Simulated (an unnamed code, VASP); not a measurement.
## One calculation of AlGaN2, two programs

```
Al N Ga
1.0
     2.75247    0.00000    0.00000
     0.00000    2.75247    0.00000
     0.00000    0.00000    3.89644
Al N Ga
1 2 1
Direct
  0.00000 0.00000 0.00000
  0.00000 0.00000 0.50000
  0.50000 0.50000 0.00000
  0.50000 0.50000 0.50000
```

Change from the starting cell: hydrostatic strain -5.8%.

Alike in both runs: task single point; functional r2SCAN; k mesh 8 × 8 × 6; no spin polarisation.

|  | VASP | unnamed code |
| --- | --- | --- |
| version | VASP 6.6.1 | unnamed code |
| potentials or method | VASP PAW PBE potentials, release 64 (Al, N, Ga_d) | plane waves, PAW |
| plane-wave cutoff (eV) | 520 | 500 |
| occupations | gaussian, width 0.01 eV | fixed |
| valence electrons in the cell | 26 | 26 |

VASP gave:

```
gap on the k mesh at the Fermi level (eV) : 3.04
pressure (GPa)                            : 69.8
```

**Question.** Estimate the unnamed code's values.

**Answer.** gap on the k mesh at the Fermi level (eV): 3.09; pressure (GPa): 68.5.

VASP's potentials were made for PBE, not for r2SCAN. Both programs put the cell under a high pressure, so it lies far from rest at this level.

Noted on VASP's run: the cell as given lies far from equilibrium.
